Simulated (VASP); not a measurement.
# C in VASP: further runs, part 3 of 3

VASP 6.6.1.

## 6. Electric field gradients, LDA (equal xx and yy strain of -2 %)

INCAR

```
SYSTEM = C
  ALGO = Normal
  EDIFF = 1E-8
  ENCUT = 1000
  GGA = CA
  GGA_COMPAT = .False.
  ISIF = 2
  ISMEAR = -1
  LASPH = .True.
  LCHARG = .False.
  LEFG = .True.
  LREAL = .False.
  LWAVE = .False.
  NBANDS = 11
  NELM = 120
  PREC = Accurate
  SIGMA = 0.03
```

KPOINTS

```
k-points
0
Gamma
  16 16 16
  0 0 0
```

POSCAR

```
C
1.0
    0.0000000000      1.7477320000      1.7834000000
    1.7477320000      0.0000000000      1.7834000000
    1.7477320000      1.7477320000      0.0000000000
C
2
Direct
    0.5000000000      0.5000000000      0.5000000000
    0.7500000000      0.7500000000      0.7500000000
```

Potentials or basis: VASP PAW LDA potentials, release 64 (C_h).

On the command line:

```console
cat potpaw_LDA.64/C_h/POTCAR > POTCAR
mpirun -np 1 vasp_std > vasp.out
```

OUTCAR:

```text
SYSTEM = C
   EDIFF = 1E-8
   ENCUT = 1000
   GGA = CA
   ISIF = 2
   ISMEAR = -1
   LASPH = .True.
   LREAL = .False.
   NELM = 120
   PREC = Accurate

 ion  position               nearest neighbor table
   1  0.500  0.500  0.500-   2 1.52   2 1.52   2 1.52   2 1.52
   2  0.750  0.750  0.750-   1 1.52   1 1.52   1 1.52   1 1.52

  LATTYP: Found a body centered tetragonal cell.
 ALAT       =     2.4716662978
 C/A-ratio  =     1.4430750636

  Lattice vectors:

 A1 = (  -1.7477320000,   0.0000000000,   1.7834000000)
 A2 = (   1.7477320000,   0.0000000000,   1.7834000000)
 A3 = (   0.0000000000,   1.7477320000,  -1.7834000000)

Analysis of symmetry for initial positions (statically):
=====================================================================
 Subroutine PRICEL returns:
 Original cell was already a primitive cell.

 Routine SETGRP: Setting up the symmetry group for a
 body centered tetragonal supercell.

 Subroutine GETGRP returns: Found 16 space group operations
 (whereof  8 operations were pure point group operations)
 out of a pool of 16 trial point group operations.

The static configuration has the point symmetry D_2d.
 The point group associated with its full space group is D_4h.

Analysis of symmetry for dynamics (positions and initial velocities):
=====================================================================
 Subroutine PRICEL returns:
 Original cell was already a primitive cell.

 Routine SETGRP: Setting up the symmetry group for a
 body centered tetragonal supercell.

 Subroutine GETGRP returns: Found 16 space group operations
 (whereof  8 operations were pure point group operations)
 out of a pool of 16 trial point group operations.

The dynamic configuration has the point symmetry D_2d.
 The point group associated with its full space group is D_4h.

 Subroutine INISYM returns: Found 16 space group operations
 (whereof  8 operations are pure point group operations),
 and found     1 'primitive' translations

----------------------------------------------------------------------------------------

                                     Primitive cell

  volume of cell :      10.8950

  direct lattice vectors                    reciprocal lattice vectors
     0.000000000  1.747732000  1.783400000    -0.286085052  0.286085052  0.280363351
     1.747732000  0.000000000  1.783400000     0.286085052 -0.286085052  0.280363351
     1.747732000  1.747732000  0.000000000     0.286085052  0.286085052 -0.280363351

  length of vectors
     2.497014758  2.497014758  2.471666298     0.492232590  0.492232590  0.492232590

  position of ions in fractional coordinates (direct lattice)
     0.500000000  0.500000000  0.500000000
     0.750000000  0.750000000  0.750000000

  ion indices of the primitive-cell ions
   primitive index   ion index
                 1           1
                 2           2

----------------------------------------------------------------------------------------

 KPOINTS: k-points

Automatic generation of k-mesh.
[... 77 lines left out ...]
   NELECT =       8.0000    total number of electrons
   NUPDOWN=      -1.0000    fix difference up-down
   EMIN   =  10.00;   EMAX   =-10.00  energy-range for DOS
   EFERMI =   0.00;   METHOD = LEGACY
   ISMEAR =    -1;   SIGMA  =   0.03  broadening in eV -4-tet -1-fermi 0-gaus
   EFERMI_NEDOS =   21; number of points for ismear=-14 and -15
   IALGO  =     38    algorithm
   IMIX   =      4    mixing-type and parameters
     AMIX     =   0.40;   BMIX     =  1.00
     AMIX_MAG =   1.60;   BMIX_MAG =  1.00
  volume/ion in A,a.u.               =       5.45        36.76
  Fermi-wavevector in a.u.,A,eV,Ry     =   1.476937  2.791007 29.678978  2.181343
  Thomas-Fermi vector in A             =   2.591403
   LORBIT       =      0    0 simple, 1 ext, 2 COOP (PROOUT), +10 PAW based schemes
   GGA     = CA    functional components
   LHFCALC =     F    Hartree Fock is set to
   AEXX    =    0.0000 exact exchange contribution
   IVDW    =     0    specifies the selected vdW correction
   LEPSILON=     F    determine dielectric tensor
   LRPA    =     F    only Hartree local field effects (RPA)
 non-spin polarized calculation
  energy-cutoff  :     1000.00
  volume of cell :       10.90
 maximum number of plane-waves:       801
 NGX is ok and might be reduce to    28

 number of electron       8.0000000 magnetization

 Free energy of the ion-electron system (eV)
  ---------------------------------------------------
  ext. energy  EPLUGINS =         0.00000000
  ---------------------------------------------------
  free energy    TOTEN  =       -20.25504313 eV

  energy without entropy =      -20.25504313  energy(sigma->0) =      -20.25504313

 E-fermi :  12.1357     XC(G=0): -13.8516

 val. band max:       11.6201339376   @ k =   0.0000   0.0000   0.0000
 cond. band min:      15.5516790501   @ k =   0.3750   0.0000   0.3750
 fundamental gap:      3.9315451124
 Fermi energy:        12.1357205756

 k-point     1 :       0.0000    0.0000    0.0000
  band No.  band energies     occupation
      1     -10.3518      2.00000
      2      11.3001      2.00000
      3      11.6201      2.00000
      4      11.6201      2.00000
      5      17.0912      0.00000
      6      17.0912      0.00000
      7      17.3420      0.00000
      8      25.9897      0.00000
      9      31.0618      0.00000
     10      37.9773      0.00000
     11      38.5370      0.00000
[... 309 lines left out ...]
 k-point    24 :      -0.0625    0.0625    0.0000
  band No.  band energies     occupation
      1     -10.0519      2.00000
      2      10.1326      2.00000
      3      10.2163      2.00000
      4      11.4493      2.00000
      5      17.3954      0.00000
      6      17.8854      0.00000
      7      18.5516      0.00000
      8      26.0881      0.00000
      9      31.5357      0.00000
     10      35.3244      0.00000
     11      36.5431      0.00000

 [... further k-points ...]
[... 5 lines left out ...]
  --------------------------------------------------------------------------------------
  -------------------------------------------------------------------------------------
  Total        0.8760723      0.8760723     -0.4790531      0.0000000      0.0000000      0.0000000
  in kB      128.8315170    128.8315170    -70.4475342      0.0000000      0.0000000      0.0000000
  external PRESSURE =      62.4051666 kB  Pullay stress =       0.0000000 kB

 VOLUME and BASIS-vectors are now :
 -----------------------------------------------------------------------------
  energy-cutoff  :     1000.00
  volume of cell :       10.90
      direct lattice vectors                 reciprocal lattice vectors
     0.000000000  1.747732000  1.783400000    -0.286085052  0.286085052  0.280363351
     1.747732000  0.000000000  1.783400000     0.286085052 -0.286085052  0.280363351
     1.747732000  1.747732000  0.000000000     0.286085052  0.286085052 -0.280363351

 POSITION                                       TOTAL-FORCE (eV/Angst)
 -----------------------------------------------------------------------------------
      1.74773      1.74773      1.78340         0.000000      0.000000     -0.000000
      2.62160      2.62160      2.67510         0.000000      0.000000      0.000000
 -----------------------------------------------------------------------------------
    total drift:                                0.000000      0.000000     -0.000000

  FREE ENERGIE OF THE ION-ELECTRON SYSTEM (eV)
  ---------------------------------------------------
  free  energy   TOTEN  =       -20.2550431285 eV

  energy  without entropy=      -20.2550431284  energy(sigma->0) =      -20.25504313

 Electric field gradients (V/A^2)
---------------------------------------------------------------------
 ion       V_xx      V_yy      V_zz      V_xy      V_xz      V_yz
---------------------------------------------------------------------
   1      -0.415    -0.415     0.830     0.000     0.000     0.000
   2      -0.415    -0.415     0.830     0.000     0.000     0.000
---------------------------------------------------------------------

 Electric field gradients after diagonalization (V/A^2)
 (convention: |V_zz| > |V_xx| > |V_yy|)
----------------------------------------------------------------------
 ion       V_xx      V_yy      V_zz     asymmetry (V_yy - V_xx)/ V_zz
----------------------------------------------------------------------
   1      -0.415    -0.415     0.830       0.000
   2      -0.415    -0.415     0.830       0.000
----------------------------------------------------------------------

           NMR quadrupolar parameters

 Cq : quadrupolar parameter    Cq=e*Q*V_zz/h
 eta: asymmetry parameters     (V_yy - V_xx)/ V_zz
 Q  : nuclear electric quadrupole moment in mb (millibarn)
----------------------------------------------------------------------
 ion       Cq(MHz)       eta       Q (mb)
----------------------------------------------------------------------
   1       0.002       0.000       1.000
   2       0.002       0.000       1.000
----------------------------------------------------------------------
```

OSZICAR:

```text
N       E                     dE             d eps       ncg     rms          rms(c)
DAV:   1     0.135752541215E+02    0.13575E+02   -0.70030E+03  7702   0.119E+03
DAV:   2    -0.199671423470E+02   -0.33542E+02   -0.31784E+02 10789   0.182E+02
DAV:   3    -0.211052731626E+02   -0.11381E+01   -0.11341E+01  9204   0.274E+01
DAV:   4    -0.211083460426E+02   -0.30729E-02   -0.30727E-02  8354   0.159E+00
DAV:   5    -0.211083495702E+02   -0.35276E-05   -0.35276E-05  8922   0.564E-02    0.515E+00
DAV:   6    -0.204778834902E+02    0.63047E+00   -0.33412E-01  8018   0.408E+00    0.275E+00
DAV:   7    -0.202551270493E+02    0.22276E+00   -0.40057E-01  8583   0.442E+00    0.360E-01
DAV:   8    -0.202550565052E+02    0.70544E-04   -0.91426E-03  8221   0.900E-01    0.303E-02
DAV:   9    -0.202550419478E+02    0.14557E-04   -0.42875E-05  8780   0.546E-02    0.145E-02
DAV:  10    -0.202550432138E+02   -0.12660E-05   -0.34833E-06  8657   0.172E-02    0.313E-03
DAV:  11    -0.202550431305E+02    0.83246E-07   -0.18398E-07  8629   0.415E-03    0.282E-04
DAV:  12    -0.202550431285E+02    0.20580E-08   -0.31919E-09  5375   0.529E-04
   1 F= -.20255043E+02 E0= -.20255043E+02  d E =-.186254E-10
```

Run time: 2.9 min. Hardware: 1 thread of AMD EPYC 7R43 (Zen 3), shared host; peak memory 0.16 GiB.

What came out:

| Item | Value |
| --- | --- |
| Free energy | -20.2550 eV |
| Pressure | 6.2 GPa |
| Band gap on the k mesh | 3.93 eV (least direct gap 5.47 eV) |
| Largest electric field gradient by atom | C +0.8 V/Å² |

Stress tensor (GPa, compression positive):
```
12.88  0.00  0.00
 0.00 12.88  0.00
 0.00  0.00 -7.04
```

Electric field gradients, principal values (V/Å²):
```tsv
atom	least	middle	greatest (by size)
1 C	-0.415	-0.415	0.830
2 C	-0.415	-0.415	0.830
```

Caveat: the cell differs from its parent crystal (equal xx and yy strain of -2 %); the stress differs along the axes, from -7 to 13 GPa; without QUAD_EFG the Cq values of the log hold for a quadrupole moment of 1 mb, not for the nuclei.

## 7. Electric field gradients, LDA (5.79 Å³/atom)

This run uses another cell than the first one, of 5.79 Å³/atom.

INCAR

```
SYSTEM = C
ALGO = Normal
EDIFF = 1E-8
ENCUT = 520
GGA_COMPAT = .FALSE.
ISIF = 2
ISMEAR = -1
LASPH = .TRUE.
LCHARG = .FALSE.
LEFG = .TRUE.
LREAL = .FALSE.
LWAVE = .FALSE.
NBANDS = 11
NELM = 120
PREC = Accurate
SIGMA = 0.03
```

KPOINTS

```
k-points
0
G
  16 16 16
  0 0 0
```

POSCAR

```
C
1.0
    0.0000000000      1.7952109402      1.7952109402
    1.7952109402      0.0000000000      1.7952109402
    1.7952109402      1.7952109402      0.0000000000
C
2
Direct
    0.5000000000      0.5000000000      0.5000000000
    0.7500000000      0.7500000000      0.7500000000
```

Potentials or basis: VASP PAW LDA potentials, release 64 (C).

On the command line:

```console
cat potpaw_LDA.64/C/POTCAR > POTCAR
mpirun -np 1 vasp_std > vasp.out
```

OUTCAR:

```text
SYSTEM = C
   EDIFF = 1E-8
   ENCUT = 520
   ISIF = 2
   ISMEAR = -1
   LASPH = .TRUE.
   LREAL = .FALSE.
   NELM = 120
   PREC = Accurate

 ion  position               nearest neighbor table
   1  0.500  0.500  0.500-   2 1.55   2 1.55   2 1.55   2 1.55
   2  0.750  0.750  0.750-   1 1.55   1 1.55   1 1.55   1 1.55

  LATTYP: Found a face centered cubic cell.
 ALAT       =     3.5904218804

  Lattice vectors:

 A1 = (   0.0000000000,   1.7952109402,   1.7952109402)
 A2 = (   1.7952109402,   0.0000000000,   1.7952109402)
 A3 = (   1.7952109402,   1.7952109402,   0.0000000000)

Analysis of symmetry for initial positions (statically):
=====================================================================
 Subroutine PRICEL returns:
 Original cell was already a primitive cell.

 Routine SETGRP: Setting up the symmetry group for a
 face centered cubic supercell.

 Subroutine GETGRP returns: Found 48 space group operations
 (whereof 24 operations were pure point group operations)
 out of a pool of 48 trial point group operations.

The static configuration has the point symmetry T_d .
 The point group associated with its full space group is O_h .

Analysis of symmetry for dynamics (positions and initial velocities):
=====================================================================
 Subroutine PRICEL returns:
 Original cell was already a primitive cell.

 Routine SETGRP: Setting up the symmetry group for a
 face centered cubic supercell.

 Subroutine GETGRP returns: Found 48 space group operations
 (whereof 24 operations were pure point group operations)
 out of a pool of 48 trial point group operations.

The dynamic configuration has the point symmetry T_d .
 The point group associated with its full space group is O_h .

[... 163 lines left out ...]
     10      35.8446      0.00000
     11      35.8446      0.00000
[... 309 lines left out ...]
 k-point    24 :      -0.0625    0.0625    0.0000
  band No.  band energies     occupation
      1     -11.3363      2.00000
      2       8.0524      2.00000
      3       8.3882      2.00000
      4       9.2593      2.00000
      5      15.2076      0.00000
      6      15.7136      0.00000
      7      16.0040      0.00000
      8      22.7313      0.00000
      9      28.6345      0.00000
     10      32.3717      0.00000
     11      33.6030      0.00000

 [... further k-points ...]
[... 5 lines left out ...]
  --------------------------------------------------------------------------------------
  -------------------------------------------------------------------------------------
  Total       -1.4255764     -1.4255764     -1.4255764     -0.0000000     -0.0000000      0.0000000
  in kB     -197.3897658   -197.3897658   -197.3897658     -0.0000000     -0.0000000      0.0000000
  external PRESSURE =    -197.3897658 kB  Pullay stress =       0.0000000 kB

 VOLUME and BASIS-vectors are now :
 -----------------------------------------------------------------------------
  energy-cutoff  :      520.00
  volume of cell :       11.57
      direct lattice vectors                 reciprocal lattice vectors
     0.000000000  1.795210940  1.795210940    -0.278518802  0.278518802  0.278518802
     1.795210940  0.000000000  1.795210940     0.278518802 -0.278518802  0.278518802
     1.795210940  1.795210940  0.000000000     0.278518802  0.278518802 -0.278518802

 POSITION                                       TOTAL-FORCE (eV/Angst)
 -----------------------------------------------------------------------------------
      1.79521      1.79521      1.79521         0.000000     -0.000000      0.000000
      2.69282      2.69282      2.69282        -0.000000      0.000000     -0.000000
 -----------------------------------------------------------------------------------
    total drift:                                0.000000     -0.000000      0.000000

  FREE ENERGIE OF THE ION-ELECTRON SYSTEM (eV)
  ---------------------------------------------------
  free  energy   TOTEN  =       -20.2133472827 eV

  energy  without entropy=      -20.2133472827  energy(sigma->0) =      -20.21334728

 Electric field gradients (V/A^2)
---------------------------------------------------------------------
 ion       V_xx      V_yy      V_zz      V_xy      V_xz      V_yz
---------------------------------------------------------------------
   1      -0.000     0.000     0.000    -0.000    -0.000    -0.000
   2      -0.000     0.000     0.000    -0.000    -0.000    -0.000
---------------------------------------------------------------------

 Electric field gradients after diagonalization (V/A^2)
 (convention: |V_zz| > |V_xx| > |V_yy|)
----------------------------------------------------------------------
 ion       V_xx      V_yy      V_zz     asymmetry (V_yy - V_xx)/ V_zz
----------------------------------------------------------------------
   1       0.000     0.000    -0.000       0.000
   2       0.000     0.000    -0.000       0.000
----------------------------------------------------------------------

           NMR quadrupolar parameters

 Cq : quadrupolar parameter    Cq=e*Q*V_zz/h
 eta: asymmetry parameters     (V_yy - V_xx)/ V_zz
 Q  : nuclear electric quadrupole moment in mb (millibarn)
----------------------------------------------------------------------
 ion       Cq(MHz)       eta       Q (mb)
----------------------------------------------------------------------
   1      -0.000       0.000       1.000
   2      -0.000       0.000       1.000
----------------------------------------------------------------------
```

OSZICAR:

```text
N       E                     dE             d eps       ncg     rms          rms(c)
DAV:   1    -0.109233611282E+01   -0.10923E+01   -0.47805E+03  3353   0.698E+02
DAV:   2    -0.206159725227E+02   -0.19524E+02   -0.18921E+02  4184   0.127E+02
DAV:   3    -0.209718107694E+02   -0.35584E+00   -0.35507E+00  3739   0.132E+01
DAV:   4    -0.209724696480E+02   -0.65888E-03   -0.65887E-03  3424   0.723E-01
DAV:   5    -0.209724705959E+02   -0.94787E-06   -0.94733E-06  3652   0.253E-02    0.555E+00
DAV:   6    -0.204105189202E+02    0.56195E+00   -0.29791E-01  3298   0.376E+00    0.322E+00
DAV:   7    -0.202135557449E+02    0.19696E+00   -0.35633E-01  3490   0.413E+00    0.685E-01
DAV:   8    -0.202133591266E+02    0.19662E-03   -0.89929E-03  3325   0.772E-01    0.279E-02
DAV:   9    -0.202133456338E+02    0.13493E-04   -0.34192E-05  3628   0.458E-02    0.203E-02
DAV:  10    -0.202133473695E+02   -0.17357E-05   -0.21812E-06  3493   0.120E-02    0.478E-03
DAV:  11    -0.202133472916E+02    0.77909E-07   -0.97932E-08  3572   0.233E-03    0.701E-04
DAV:  12    -0.202133472827E+02    0.89043E-08   -0.23397E-09  2048   0.438E-04
   1 F= -.20213347E+02 E0= -.20213347E+02  d E =-.285009E-11
```

Wall time 10 s (1 thread of Intel Xeon 8481C, shared host); peak memory 0.12 GiB.

What came out:

- Free energy: -20.2133 eV
- Pressure: -19.7 GPa
- Band gap on the k mesh: 4.05 eV (least direct gap 5.49 eV)
- Largest electric field gradient by atom: under 0.05 V/Å² on every atom

Levels at points of the mesh, in eV from the valence-band top:
| k point | band 1 | band 2 | band 3 | band 4 | band 5 | band 6 | band 7 | band 8 |
| --- | --- | --- | --- | --- | --- | --- | --- | --- |
| (0.00, 0.00, 0.00) | -21.06 | 0.00 | 0.00 | 0.00 | 5.49 | 5.49 | 5.49 | 13.11 |
| (0.50, 0.00, 0.00) | -15.33 | -13.14 | -2.74 | -2.74 | 8.30 | 8.30 | 8.74 | 15.22 |
| (0.50, 0.50, 0.00) | -12.47 | -12.47 | -6.17 | -6.17 | 4.66 | 4.66 | 16.33 | 16.33 |

Caveat: the cell stands under tension.

## 8. Summary

```tsv
potentials or basis	cell	cutoff (eV)	gap on the mesh (eV)	pressure (GPa)
VASP PAW LDA potentials, release 64 (C)	a = 2.572 Å, angles 60.0°, 2 atoms	520	3.96	-33.8
VASP PAW LDA potentials, release 64 (C)	a = 2.488 Å, angles 60.0°, 2 atoms	520	4.20	7.0
VASP PAW LDA potentials, release 64 (C)	a = 2.547, b = 2.547, c = 2.522 Å, angles 60.3, 60.3, 59.3°, 2 atoms	520	3.80	-19.7
VASP PAW LDA potentials, release 64 (C_h)	a = 2.548 Å, angles 58.7°, 2 atoms	1000	4.05	-11.5
VASP PAW LDA potentials, release 64 (C_h)	a = 2.497, b = 2.497, c = 2.472 Å, angles 60.3, 60.3, 59.3°, 2 atoms	1000	3.93	6.2
VASP PAW LDA potentials, release 64 (C)	a = 2.539 Å, angles 60.0°, 2 atoms	520	4.05	-19.7
```

Alike in all rows: task electric field gradients; level LDA; no spin polarisation; k mesh 16 × 16 × 16; smearing fermi-dirac 0.03 eV.

Caveats: the cell stands under tension (at least some runs); the cell stands under pressure (at least some runs); the stress differs along the axes, from -32 to -14 GPa (at least some runs); the stress differs along the axes, from -7 to 13 GPa (at least some runs).

Absolute energies hang on the potentials; compare differences alone.
